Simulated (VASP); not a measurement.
# LiBr (Fm-3m) in VASP: G0W0 quasiparticle levels with LDA

Aim: the G0W0 quasiparticle levels of LiBr with LDA.

All numbers are computed with VASP 6.6.1; they aren't measurements. Logs are shortened: lines on timing, memory, paths and dates and some standing lists are left out, and cuts for length are marked.

**1. The cell of the first run**

Symmetry: Fm-3m, No. 225, cubic system. The conventional cell has a = 5.479 Å, b = 5.479 Å, c = 5.479 Å, α = 90.00°, β = 90.00°, γ = 90.00°. Within 3.6 Å of Li (site symmetry m-3m) lie 6 Br at 2.74 Å. Within 3.6 Å of Br (site symmetry m-3m) lie 6 Li at 2.74 Å.

**2. G0W0 quasiparticle levels, LDA**

Contents of POSCAR:

```
LiBr
1.0
    0.0000000000      2.7395485832      2.7395485832
    2.7395485832      0.0000000000      2.7395485832
    2.7395485832      2.7395485832      0.0000000000
Li Br
1 1
Direct
    0.0000000000      0.0000000000      0.0000000000
    0.5000000000      0.5000000000      0.5000000000
```

Contents of INCAR.step1:

```
SYSTEM = LiBr
  PREC = Accurate
  ENCUT = 500
  EDIFF = 1E-8
  ISMEAR = 0
  SIGMA = 0.01
  LREAL = .FALSE.
  LASPH = .TRUE.
  NELM = 80
  ALGO = Normal
  LWAVE = .TRUE.
  LCHARG = .FALSE.
  GGA = CA
```

Contents of INCAR.step2:

```
SYSTEM = LiBr
  PREC = Accurate
  ENCUT = 500
  EDIFF = 1E-8
  ISMEAR = 0
  SIGMA = 0.01
  LREAL = .FALSE.
  LASPH = .TRUE.
  NELM = 1
  ALGO = Exact
  LWAVE = .TRUE.
  LCHARG = .FALSE.
  GGA = CA
  NBANDS = 34
  LOPTICS = .TRUE.
  ISTART = 1
```

Contents of INCAR.step3:

```
SYSTEM = LiBr
  PREC = Accurate
  ENCUT = 500
  EDIFF = 1E-8
  ISMEAR = 0
  SIGMA = 0.01
  LREAL = .FALSE.
  LASPH = .TRUE.
  ALGO = EVGW0
  LWAVE = .FALSE.
  LCHARG = .FALSE.
  GGA = CA
  NELMGW = 1
  NBANDS = 34
  ENCUTGW = 200.0
  NOMEGA = 48
  PRECFOCK = Fast
  ISTART = 1
  NBANDSGW = 12
```

Contents of KPOINTS:

```
regular mesh
0
G
  4 4 4
  0 0 0
```

Potentials or basis: VASP PAW LDA potentials, release 64 (Li_GW, Br_GW).

On the command line:

```bash
$ cat potpaw_LDA.64/Li_GW/POTCAR potpaw_LDA.64/Br_GW/POTCAR > POTCAR
$ cp INCAR.step1 INCAR
$ mpirun -np 1 vasp_std > vasp.out
$ cp INCAR.step2 INCAR
$ mpirun -np 1 vasp_std > vasp.out
$ cp INCAR.step3 INCAR
$ mpirun -np 1 vasp_std > vasp.out
```

OUTCAR:

```text
SYSTEM = LiBr
   PREC = Accurate
   ENCUT = 500
   EDIFF = 1E-8
   ISMEAR = 0
   LREAL = .FALSE.
   LASPH = .TRUE.
   GGA = CA
   NELMGW = 1
   ENCUTGW = 200.0
   PRECFOCK = Fast
   ISTART = 1

 ion  position               nearest neighbor table
   1  0.000  0.000  0.000-   2 2.74   2 2.74   2 2.74   2 2.74   2 2.74   2 2.74
   2  0.500  0.500  0.500-   1 2.74   1 2.74   1 2.74   1 2.74   1 2.74   1 2.74

  LATTYP: Found a face centered cubic cell.
 ALAT       =     5.4790971664

  Lattice vectors:

 A1 = (   0.0000000000,   2.7395485832,   2.7395485832)
 A2 = (   2.7395485832,   0.0000000000,   2.7395485832)
 A3 = (   2.7395485832,   2.7395485832,   0.0000000000)

Analysis of symmetry for initial positions (statically):
=====================================================================
 Subroutine PRICEL returns:
 Original cell was already a primitive cell.

 Routine SETGRP: Setting up the symmetry group for a
 face centered cubic supercell.

 Subroutine GETGRP returns: Found 48 space group operations
 (whereof 48 operations were pure point group operations)
 out of a pool of 48 trial point group operations.

The static configuration has the point symmetry O_h .

Analysis of symmetry for dynamics (positions and initial velocities):
=====================================================================
 Subroutine PRICEL returns:
 Original cell was already a primitive cell.

 Routine SETGRP: Setting up the symmetry group for a
 face centered cubic supercell.

 Subroutine GETGRP returns: Found 48 space group operations
 (whereof 48 operations were pure point group operations)
 out of a pool of 48 trial point group operations.

The dynamic configuration has the point symmetry O_h .

 Subroutine INISYM returns: Found 48 space group operations
 (whereof 48 operations are pure point group operations),
 and found     1 'primitive' translations

----------------------------------------------------------------------------------------

                                     Primitive cell

  volume of cell :      41.1213

  direct lattice vectors                    reciprocal lattice vectors
     0.000000000  2.739548583  2.739548583    -0.182511821  0.182511821  0.182511821
     2.739548583  0.000000000  2.739548583     0.182511821 -0.182511821  0.182511821
     2.739548583  2.739548583  0.000000000     0.182511821  0.182511821 -0.182511821

  length of vectors
     3.874306761  3.874306761  3.874306761     0.316119747  0.316119747  0.316119747

  position of ions in fractional coordinates (direct lattice)
     0.000000000  0.000000000  0.000000000
     0.500000000  0.500000000  0.500000000

  ion indices of the primitive-cell ions
   primitive index   ion index
                 1           1
                 2           2

----------------------------------------------------------------------------------------

 KPOINTS: regular mesh

Automatic generation of k-mesh.
 Grid dimensions read from file:
 generate k-points for:    4    4    4

 Generating k-lattice:

  Cartesian coordinates                     Fractional coordinates (reciprocal lattice)
    -0.045627955  0.045627955  0.045627955     0.250000000  0.000000000  0.000000000
     0.045627955 -0.045627955  0.045627955     0.000000000  0.250000000  0.000000000
     0.045627955  0.045627955 -0.045627955     0.000000000  0.000000000  0.250000000

  Length of vectors
     0.079029937  0.079029937  0.079029937

  Shift w.r.t. Gamma in fractional coordinates (k-lattice)
     0.000000000  0.000000000  0.000000000

 Subroutine IBZKPT returns following result:
 ===========================================

 Found      8 irreducible k-points:

 Following reciprocal coordinates:
            Coordinates               Weight
  0.000000  0.000000  0.000000      1.000000
  0.250000  0.000000  0.000000      8.000000
  0.500000  0.000000  0.000000      4.000000
  0.250000  0.250000  0.000000      6.000000
  0.500000  0.250000  0.000000     24.000000
 -0.250000  0.250000  0.000000     12.000000
  0.500000  0.500000  0.000000      3.000000
 -0.250000  0.500000  0.250000      6.000000
   k-points           NKPTS =      8   k-points in BZ     NKDIM =     64   number of bands    NBANDS=     34
   number of dos      NEDOS =    301   number of ions     NIONS =      2
   total plane-waves  NPLWV =  21952
   dimension x,y,z NGX =    28 NGY =   28 NGZ =   28
   dimension x,y,z NGXF=    56 NGYF=   56 NGZF=   56
   ions per type =               1   1
   NGX,Y,Z   is equivalent  to a cutoff of  12.01, 12.01, 12.01 a.u.
   NGXF,Y,Z  is equivalent  to a cutoff of  24.03, 24.03, 24.03 a.u.
 SYSTEM =  LiBr
   PREC   = accura    normal or accurate (medium, high low for compatibility)
   ISTART =      1    job   : 0-new  1-cont  2-samecut
   ICHARG =      0    charge: 1-file 2-atom 10-const
   ISPIN  =      1    spin polarized calculation?
   LNONCOLLINEAR =      F non collinear calculations
   LSORBIT =      F    spin-orbit coupling
   LASPH  =      T    aspherical Exc in radial PAW
   ENCUT  =  500.0 eV  36.75 Ry    6.06 a.u.   7.06  7.06  7.06*2*pi/ulx,y,z
   NELM   =     60;   NELMIN=  2; NELMDL=  0     # of ELM steps
   EDIFF  = 0.1E-07   stopping-criterion for ELM
   LREAL  =      F    real-space projection
   EDIFFG = 0.1E-06   stopping-criterion for IOM
   NSW    =      0    number of steps for IOM
   IBRION =     -1    ionic relax: 0-MD 1-quasi-New 2-CG
   NFREE  =      0    steps in history (QN), initial steepest desc. (CG)
   ISIF   =      0    stress and relaxation
   ISYM   =      3    0-nonsym 1-usesym 2-fastsym
   POTIM  = 0.5000    time-step for ionic-motion
   TEBEG  =    0.0;   TEEND  =   0.0 temperature during run
   PSTRESS=    0.0 pullay stress
   NELECT =       8.0000    total number of electrons
   NUPDOWN=      -1.0000    fix difference up-down
   EMIN   =  10.00;   EMAX   =-10.00  energy-range for DOS
   EFERMI =   0.00;   METHOD = LEGACY
   ISMEAR =     0;   SIGMA  =   0.01  broadening in eV -4-tet -1-fermi 0-gaus
   EFERMI_NEDOS =   21; number of points for ismear=-14 and -15
   IALGO  =     38    algorithm
   IMIX   =      4    mixing-type and parameters
     AMIX     =   0.40;   BMIX     =  1.00
     AMIX_MAG =   1.60;   BMIX_MAG =  1.00
  volume/ion in A,a.u.               =      20.56       138.75
  Fermi-wavevector in a.u.,A,eV,Ry     =   0.948599  1.792591 12.243057  0.899839
  Thomas-Fermi vector in A             =   2.076802
   LORBIT       =      0    0 simple, 1 ext, 2 COOP (PROOUT), +10 PAW based schemes
   GGA     = CA    functional components
   LHFCALC =     T    Hartree Fock is set to
   PRECFOCK=fast      Normal, Fast or Accurate (Low or Medium for compatibility)
   ENCUT4O =  -1.0   cutoff for four orbital integrals eV
   NKREDX  =     1    reduce k-point grid by
   NKREDY  =     1    reduce k-point grid by
   NKREDZ  =     1    reduce k-point grid by
   AEXX    =    1.0000 exact exchange contribution
   HFSCREEN=    0.0000 screening length (either q_TF or 0.3 A-1)
   HFSCREENC=   0.0000 screening length for correlation (either q_TF or 0.3 A-1)
   ENCUTFOCK=  -1.0 apply spherical cutoff to Coloumb kernel
   IVDW    =     0    specifies the selected vdW correction
   LEPSILON=     F    determine dielectric tensor
   LRPA    =     F    only Hartree local field effects (RPA)
   LRPAFORCE           =     F    calculate RPA forces
   ENCUTGW             = 200.0    cutoff for response function in eV
   ENCUTGWSOFT         = 160.0    soft cutoff for Coulomb kernel in GW response function in eV
   ENCUTLF             =  -1.0    cutoff for local field effects
   NELMGW              =     1    number of iterations in solving QP/BSE equation
   NELMHF              =     1    number of iterations in the inner HF iteration
   NKREDLFX            =     1    NKREDLFY  =   1   NKREDLFZ  =   1
 non-spin polarized calculation
 Gauss-broadening in eV      SIGMA  =   0.01
  energy-cutoff  :      500.00
  volume of cell :       41.12
 maximum number of plane-waves:      1056
  NGX = 16; NGY = 16; NGZ = 16
   NGX = 15   NGY = 15   NGZ = 15
 maximum number of plane-waves:       274

 QP shifts <psi_nk| G(iteration)W_0 |psi_nk>: iteration 1
 for sc-GW calculations column KS-energies equals QP-energies in previous step
 and V_xc(KS)=  KS-energies - (<T + V_ion + V_H > + <T+V_H+V_ion>^1  + <V_x>^1)

 k-point   1 :       0.0000    0.0000    0.0000
  band No.  KS-energies  QP-energies   sigma(KS)   V_xc(KS)     V^pw_x(r,r')   Z            occupation Imag(sigma)

      1     -13.4870     -14.3806     -15.0040     -13.7693     -22.0292       0.7238       2.0000       1.4900
      2       0.0170      -0.8748     -14.3283     -13.2150     -16.6530       0.8012       2.0000       0.0816
      3       0.0170      -0.8748     -14.3283     -13.2150     -16.6530       0.8012       2.0000       0.0816
      4       0.0170      -0.8748     -14.3283     -13.2150     -16.6530       0.8012       2.0000       0.0816
      5       4.7048       5.9662      -7.0521      -8.5842      -3.8945       0.8234       0.0000      -0.0690
      6      10.3748      11.6849      -7.0703      -8.6806      -3.6206       0.8136       0.0000      -0.0964
      7      10.3748      11.6849      -7.0703      -8.6806      -3.6206       0.8136       0.0000      -0.0964
      8      10.3748      11.6849      -7.0703      -8.6806      -3.6206       0.8136       0.0000      -0.0964
      9      11.9990      13.3982      -5.7725      -7.5818      -1.5167       0.7733       0.0000      -0.1761
     10      11.9990      13.3982      -5.7725      -7.5818      -1.5167       0.7733       0.0000      -0.1761
     11      11.9990      13.3982      -5.7725      -7.5818      -1.5167       0.7733       0.0000      -0.1761
     12      13.1771      14.6747      -7.7657      -9.6713      -4.0377       0.7859       0.0000      -0.1532

 k-point   2 :       0.2500    0.0000    0.0000
  band No.  KS-energies  QP-energies   sigma(KS)   V_xc(KS)     V^pw_x(r,r')   Z            occupation Imag(sigma)
[... 97 lines left out ...]
      1     -12.7967     -13.5247     -15.3092     -14.3680     -22.3023       0.7734       2.0000       1.4728
      2      -2.2254      -3.3698     -12.9454     -11.4645     -15.5532       0.7727       2.0000       0.1125
      3      -2.2254      -3.3698     -12.9454     -11.4645     -15.5532       0.7727       2.0000       0.1125
      4      -1.1707      -2.2281     -13.5441     -12.2002     -15.9718       0.7868       2.0000       0.0923
      5       7.9105       9.2393      -7.2906      -8.9372      -3.9799       0.8069       0.0000      -0.0859
      6       8.3442       9.7966      -6.3020      -8.0920      -2.7401       0.8114       0.0000      -0.0938
      7       9.2948      10.6693      -7.7255      -9.4294      -4.2872       0.8066       0.0000      -0.0983
      8       9.2948      10.6693      -7.7255      -9.4294      -4.2872       0.8066       0.0000      -0.0983
      9      13.8025      15.2086      -6.6457      -8.4851      -2.3076       0.7645       0.0000      -0.2480
     10      13.8025      15.2086      -6.6457      -8.4851      -2.3076       0.7645       0.0000      -0.2480
     11      17.3364      18.9856      -7.9557     -10.0163      -3.5101       0.8004       0.0000      -0.5629
     12      17.6606      19.3419      -8.7321     -10.8924      -4.4150       0.7783       0.0000      -0.4034
```

Run time: 46 s. Hardware: 1 thread of Intel Xeon Platinum 8488C (Sapphire Rapids), shared host; peak memory 0.36 GiB.

Results:

- Band gap on the k mesh, mean-field level: 4.69 eV, direct
- Quasiparticle gap: 6.84 eV
- Least direct quasiparticle gap: 6.84 eV

Caveat: the k points lie up to 0.50 Å⁻¹ apart; bands, screening cutoff and mesh are small and nothing is extrapolated, so the quasiparticle values aren't converged.
